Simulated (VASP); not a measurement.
# Nd2Y2Cl (P-6m2) in VASP: relaxation of cell and atoms with PBE

Aim: the relaxation of cell and atoms of Nd2Y2Cl with PBE.

Everything below comes from runs of VASP 6.6.1. Logs are shortened: lines on timing, memory, paths and dates and some standing lists are left out, and cuts for length are marked.

### 1 The cell of the first run

Symmetry: P-6m2, No. 187, hexagonal system. The conventional cell has a = 4.903 Å, b = 4.903 Å, c = 7.011 Å, α = 90.00°, β = 90.00°, γ = 120.00°. Nd (site symmetry -6m2) has 5 Y at 2.83 to 3.51 Å and 3 Cl at 2.83 Å within 3.7 Å. Nd (site symmetry -6m2) has 5 Y at 2.83 to 3.51 Å within 3.7 Å. Within 3.7 Å of Y (site symmetry -6m2) lie 3 Cl at 2.83 Å and 5 Nd at 2.83 to 3.51 Å. Y (site symmetry -6m2) has 5 Nd at 2.83 to 3.51 Å within 3.7 Å. Cl (site symmetry -6m2) has 3 Y at 2.83 Å and 3 Nd at 2.83 Å within 3.7 Å.

The cell was generated, and may not be a known phase.

### 2 Relaxation of cell and atoms, PBE

INCAR reads:

```
ALGO = Normal ; EDIFF = 1E-7
EDIFFG = -0.08 ; ENCUT = 500
GGA = PE ; GGA_COMPAT = F
IBRION = 2 ; ISIF = 3
ISMEAR = 0 ; LASPH = T
LCHARG = F ; LMAXMIX = 6
LREAL = F ; LWAVE = F
NELM = 200 ; NELMIN = 4
NSW = 36 ; PREC = Accurate
SIGMA = 0.2
```

KPOINTS reads:

```
k-points
0
Gamma
  4 4 3
```

POSCAR reads:

```
Nd2Y2Cl
1.0
    4.9033084500      0.0000000000      0.0000000000
   -2.4516542200      4.2463896800      0.0000000000
    0.0000000000      0.0000000000      7.0111288800
Nd Y Cl
2 2 1
Direct
    0.3333333300      0.6666666700      0.5000000000
    0.0000000000      0.0000000000      0.0000000000
    0.0000000000      0.0000000000      0.5000000000
    0.3333333300      0.6666666700      0.0000000000
    0.6666666700      0.3333333300      0.5000000000
```

Potentials or basis: VASP PAW PBE potentials, release 64 (Nd_3, Y_sv, Cl), 4f in core.

Run with:

```console
$ cat potpaw_PBE.64/Nd_3/POTCAR potpaw_PBE.64/Y_sv/POTCAR potpaw_PBE.64/Cl/POTCAR > POTCAR
$ mpirun -np 1 vasp_std > vasp.out
```

OUTCAR:

```text
EDIFF = 1E-7
   EDIFFG = -0.08
   ENCUT = 500
   GGA = PE
   IBRION = 2
   ISIF = 3
   ISMEAR = 0
   LASPH = T
   LREAL = F
   NELM = 200
   NELMIN = 4
   NSW = 36
   PREC = Accurate

 ion  position               nearest neighbor table
   1  0.333  0.667  0.500-   3 2.83   5 2.83   5 2.83   3 2.83   3 2.83   5 2.83   4 3.51   4 3.51

   2  0.000  0.000  0.000-   4 2.83   4 2.83   4 2.83   3 3.51   3 3.51
   3  0.000  0.000  0.500-   1 2.83   5 2.83   1 2.83   5 2.83   5 2.83   1 2.83   2 3.51   2 3.51

   4  0.333  0.667  0.000-   2 2.83   2 2.83   2 2.83   1 3.51   1 3.51
   5  0.667  0.333  0.500-   3 2.83   1 2.83   1 2.83   3 2.83   3 2.83   1 2.83

  LATTYP: Found a hexagonal cell.
 ALAT       =     4.9033084500
 C/A-ratio  =     1.4298771843

  Lattice vectors:

 A1 = (   4.9033084500,   0.0000000000,   0.0000000000)
 A2 = (  -2.4516542200,   4.2463896800,   0.0000000000)
 A3 = (   0.0000000000,   0.0000000000,   7.0111288800)

Analysis of symmetry for initial positions (statically):
=====================================================================
 Subroutine PRICEL returns:
 Original cell was already a primitive cell.

 Routine SETGRP: Setting up the symmetry group for a
 hexagonal supercell.

 Subroutine GETGRP returns: Found 12 space group operations
 (whereof 12 operations were pure point group operations)
 out of a pool of 24 trial point group operations.

The static configuration has the point symmetry D_3h.

Analysis of symmetry for dynamics (positions and initial velocities):
=====================================================================
 Subroutine PRICEL returns:
 Original cell was already a primitive cell.

 Routine SETGRP: Setting up the symmetry group for a
 hexagonal supercell.

 Subroutine GETGRP returns: Found 12 space group operations
 (whereof 12 operations were pure point group operations)
 out of a pool of 24 trial point group operations.

The dynamic configuration has the point symmetry D_3h.

 Subroutine INISYM returns: Found 12 space group operations
 (whereof 12 operations are pure point group operations),
 and found     1 'primitive' translations

----------------------------------------------------------------------------------------

                                     Primitive cell

  volume of cell :     145.9812

  direct lattice vectors                    reciprocal lattice vectors
     4.903308450  0.000000000  0.000000000     0.203943931  0.117747083  0.000000000
    -2.451654220  4.246389680  0.000000000     0.000000000  0.235494167  0.000000000
     0.000000000  0.000000000  7.011128880     0.000000000  0.000000000  0.142630383

  length of vectors
     4.903308450  4.903308447  7.011128880     0.235494167  0.235494167  0.142630383

  position of ions in fractional coordinates (direct lattice)
     0.333333330  0.666666670  0.500000000
     0.000000000  0.000000000  0.000000000
     0.000000000  0.000000000  0.500000000
     0.333333330  0.666666670  0.000000000
     0.666666670  0.333333330  0.500000000

  ion indices of the primitive-cell ions
   primitive index   ion index
                 1           1
                 2           2
                 3           3
                 4           4
                 5           5

----------------------------------------------------------------------------------------

 KPOINTS: k-points

Automatic generation of k-mesh.
 Grid dimensions read from file:
 generate k-points for:    4    4    3

 Generating k-lattice:

  Cartesian coordinates                     Fractional coordinates (reciprocal lattice)
     0.050985983  0.029436771  0.000000000     0.250000000  0.000000000  0.000000000
     0.000000000  0.058873542  0.000000000     0.000000000  0.250000000  0.000000000
     0.000000000  0.000000000  0.047543461     0.000000000  0.000000000  0.333333333

  Length of vectors
     0.058873542  0.058873542  0.047543461

  Shift w.r.t. Gamma in fractional coordinates (k-lattice)
     0.000000000  0.000000000  0.000000000

 Subroutine IBZKPT returns following result:
 ===========================================

 Found      8 irreducible k-points:

 Following reciprocal coordinates:
            Coordinates               Weight
  0.000000  0.000000  0.000000      1.000000
  0.250000  0.000000  0.000000      6.000000
  0.500000  0.000000  0.000000      3.000000
  0.250000  0.250000  0.000000      6.000000
  0.000000  0.000000  0.333333      2.000000
  0.250000  0.000000  0.333333     12.000000
  0.500000  0.000000  0.333333      6.000000
  0.250000  0.250000  0.333333     12.000000
   k-points           NKPTS =      8   k-points in BZ     NKDIM =      8   number of bands    NBANDS=     30
   number of dos      NEDOS =    301   number of ions     NIONS =      5
   total plane-waves  NPLWV =  69984
   dimension x,y,z NGX =    36 NGY =   36 NGZ =   54
   dimension x,y,z NGXF=    72 NGYF=   72 NGZF=  108
   ions per type =               2   2   1
   NGX,Y,Z   is equivalent  to a cutoff of  12.21, 12.21, 12.80 a.u.
   NGXF,Y,Z  is equivalent  to a cutoff of  24.41, 24.41, 25.61 a.u.
 SYSTEM =  unknown system
   PREC   = accura    normal or accurate (medium, high low for compatibility)
   ISTART =      0    job   : 0-new  1-cont  2-samecut
   ICHARG =      2    charge: 1-file 2-atom 10-const
   ISPIN  =      1    spin polarized calculation?
   LNONCOLLINEAR =      F non collinear calculations
   LSORBIT =      F    spin-orbit coupling
   LASPH  =      T    aspherical Exc in radial PAW
   ENCUT  =  500.0 eV  36.75 Ry    6.06 a.u.   8.94  8.94 12.78*2*pi/ulx,y,z
   NELM   =    200;   NELMIN=  4; NELMDL= -5     # of ELM steps
   EDIFF  = 0.1E-06   stopping-criterion for ELM
   LREAL  =      F    real-space projection
   EDIFFG = -.8E-01   stopping-criterion for IOM
   NSW    =     36    number of steps for IOM
   IBRION =      2    ionic relax: 0-MD 1-quasi-New 2-CG
   NFREE  =      1    steps in history (QN), initial steepest desc. (CG)
   ISIF   =      3    stress and relaxation
   ISYM   =      2    0-nonsym 1-usesym 2-fastsym
   POTIM  = 0.5000    time-step for ionic-motion
   TEBEG  =    0.0;   TEEND  =   0.0 temperature during run
   PSTRESS=    0.0 pullay stress
   NELECT =      51.0000    total number of electrons
   NUPDOWN=      -1.0000    fix difference up-down
   EMIN   =  10.00;   EMAX   =-10.00  energy-range for DOS
   EFERMI =   0.00;   METHOD = LEGACY
   ISMEAR =     0;   SIGMA  =   0.20  broadening in eV -4-tet -1-fermi 0-gaus
   EFERMI_NEDOS =   21; number of points for ismear=-14 and -15
   IALGO  =     38    algorithm
   IMIX   =      4    mixing-type and parameters
     AMIX     =   0.40;   BMIX     =  1.00
     AMIX_MAG =   1.60;   BMIX_MAG =  1.00
  volume/ion in A,a.u.               =      29.20       197.03
  Fermi-wavevector in a.u.,A,eV,Ry     =   1.153009  2.178870 18.087978  1.329429
  Thomas-Fermi vector in A             =   2.289656
   LORBIT       =      0    0 simple, 1 ext, 2 COOP (PROOUT), +10 PAW based schemes
   GGA     = PE    functional components
   LHFCALC =     F    Hartree Fock is set to
   AEXX    =    0.0000 exact exchange contribution
   IVDW    =     0    specifies the selected vdW correction
   LEPSILON=     F    determine dielectric tensor
   LRPA    =     F    only Hartree local field effects (RPA)
 conjugate gradient relaxation of ions
 non-spin polarized calculation
 Gauss-broadening in eV      SIGMA  =   0.20
  energy-cutoff  :      500.00
  volume of cell :      145.98
 maximum number of plane-waves:      3725
 NGX is ok and might be reduce to    36
   NGX = 17   NGY = 17   NGZ = 25

--------------------------------------- Ionic step        1  -------------------------------------------

 number of electron      51.0000000 magnetization

 Free energy of the ion-electron system (eV)
  ---------------------------------------------------
  ext. energy  EPLUGINS =         0.00000000
  ---------------------------------------------------
  free energy    TOTEN  =       -19.91651364 eV

  energy without entropy =      -19.80279269  energy(sigma->0) =      -19.85965316

 E-fermi :   3.7549     XC(G=0):  -9.6571

 val. band max:        3.6684505979   @ k =   0.2500   0.2500   0.0000
 cond. band min:       3.8497372194   @ k =   0.5000   0.0000   0.3333
 fundamental gap:      0.1812866215
 Fermi energy:         3.7548750361

 k-point     1 :       0.0000    0.0000    0.0000
  band No.  band energies     occupation
      1     -39.1590      2.00000
      2     -39.0208      2.00000
      3     -34.1699      2.00000
      4     -34.0859      2.00000
      5     -19.6381      2.00000
      6     -19.6381      2.00000
[... 22 lines left out ...]
     29       5.4889      0.00000
     30       5.7187      0.00000
[... 446 lines left out ...]
 POSITION                                       TOTAL-FORCE (eV/Angst)
 -----------------------------------------------------------------------------------
     -0.00000      3.35378      3.27148         0.000000      0.000000      0.000000
      5.80891      0.00000     -0.00000        -0.000000      0.000000      0.000000
     -0.00000      0.00000      3.27148        -0.000000      0.000000     -0.000000
     -0.00000      3.35378     -0.00000        -0.000000     -0.000000      0.000000
      2.90446      1.67689      3.27148         0.000000      0.000000     -0.000000
 -----------------------------------------------------------------------------------
    total drift:                                0.000017     -0.000010     -0.000000

  FREE ENERGIE OF THE ION-ELECTRON SYSTEM (eV)
  ---------------------------------------------------
  free  energy   TOTEN  =       -21.7917770624 eV

  energy  without entropy=      -21.6429512539  energy(sigma->0) =      -21.71736416

--------------------------------------- Ionic step        7  -------------------------------------------

 number of electron      51.0000005 magnetization

 Free energy of the ion-electron system (eV)
  ---------------------------------------------------
  ext. energy  EPLUGINS =         0.00000000
  ---------------------------------------------------
  free energy    TOTEN  =       -21.79985694 eV

  energy without entropy =      -21.64960518  energy(sigma->0) =      -21.72473106

 E-fermi :   2.3577     XC(G=0):  -8.6144

 val. band max:        2.1851776908   @ k =   0.2500   0.0000   0.3333
 cond. band min:       2.3608799606   @ k =   0.5000   0.0000   0.3333
 fundamental gap:      0.1757022697
 Fermi energy:         2.3577424114

 k-point     1 :       0.0000    0.0000    0.0000
  band No.  band energies     occupation
      1     -40.9992      2.00000
      2     -40.7502      2.00000
      3     -35.9300      2.00000
      4     -35.7655      2.00000
      5     -21.0532      2.00000
      6     -21.0532      2.00000
[... 22 lines left out ...]
     29       3.4477      0.00000
     30       3.4477      0.00000
[... 242 lines left out ...]
 VOLUME and BASIS-vectors are now :
 -----------------------------------------------------------------------------
  energy-cutoff  :      500.00
  volume of cell :      188.19
      direct lattice vectors                 reciprocal lattice vectors
     5.799357204  0.000000001 -0.000000000     0.172432903  0.099554183 -0.000000000
    -2.899678595  5.022390663  0.000000000    -0.000000000  0.199108366 -0.000000000
     0.000000000  0.000000000  6.461191083     0.000000000 -0.000000000  0.154770225

 POSITION                                       TOTAL-FORCE (eV/Angst)
 -----------------------------------------------------------------------------------
     -0.00000      3.34826      3.23060         0.000000     -0.000000      0.000000
     -0.00000      0.00000      0.00000         0.000000      0.000000      0.000000
      5.79936      0.00000      3.23060        -0.000000      0.000000      0.000000
     -0.00000      3.34826      0.00000        -0.000000     -0.000000      0.000000
      2.89968      1.67413      3.23060         0.000000      0.000000     -0.000000
 -----------------------------------------------------------------------------------
    total drift:                                0.000017     -0.000010      0.000000

  FREE ENERGIE OF THE ION-ELECTRON SYSTEM (eV)
  ---------------------------------------------------
  free  energy   TOTEN  =       -21.7998569406 eV

  energy  without entropy=      -21.6496051750  energy(sigma->0) =      -21.72473106

 reached required accuracy - stopping structural energy minimisation
```

Run time: 6.1 min. Hardware: 1 thread of Intel Xeon 6975P-C (Granite Rapids), shared host; peak memory 0.29 GiB.

What came out:

```
Free energy                           : -21.7999 eV
Relaxed volume                        : 37.64 Å³/atom
Relaxed cell                          : a = 5.799 Å, b = 5.799 Å, c = 6.461 Å, α = 90.00°, β = 90.00°, γ = 120.00°
Space group after relaxing (to 0.1 Å) : P-6m2 (No. 187)
Energy gained by relaxing             : 376.7 meV/atom
Ionic steps                           : 7
Pressure after relaxing               : -0.1 GPa
Band gap on the k mesh                : zero (an odd number of electrons rules out a gap without spin polarisation)
```

Stress tensor (GPa, compression positive):
```
-0.16  0.00  0.00
 0.00 -0.16  0.00
 0.00  0.00 -0.03
```

Step by step:
```
step  energy change (eV)  largest force (eV/Å)  pressure (GPa)  volume (Å³)
   1              0.0000                0.0000            7.70       145.98
   2             -1.7245                0.0000            0.90       176.13
   3             -1.8478                0.0000            0.08       184.36
   4             -1.8023                0.0000           -1.19       200.91
   5             -1.8754                0.0000           -0.44       190.30
   6             -1.8753                0.0000           -0.52       191.20
   7             -1.8833                0.0000           -0.12       188.19
```

Final structure:
```yaml
crystal:
  lattice:
    - [5.79936, 0.00000, 0.00000]
    - [-2.89968, 5.02239, 0.00000]
    - [0.00000, 0.00000, 6.46119]
  atoms:
    - { symbol: Nd, position: [0.33333, 0.66667, 0.50000] }
    - { symbol: Nd, position: [0.00000, 0.00000, 0.00000] }
    - { symbol: Y, position: [0.00000, 0.00000, 0.50000] }
    - { symbol: Y, position: [0.33333, 0.66667, 0.00000] }
    - { symbol: Cl, position: [0.66667, 0.33333, 0.50000] }
```

Caveat: the k points lie up to 0.32 Å⁻¹ apart in the final cell, too coarse for converged energies and pressures of a metal; the volume moved by over 15 % at a fixed basis, so the end points are rough; spin-orbit coupling is left out, which moves the levels of the heavy elements; the 4f electrons are frozen in the core, so they carry no moment and show no levels; the run has no spin polarisation.

The gap in the log of VASP goes by the Fermi energy; the results here count the filled bands.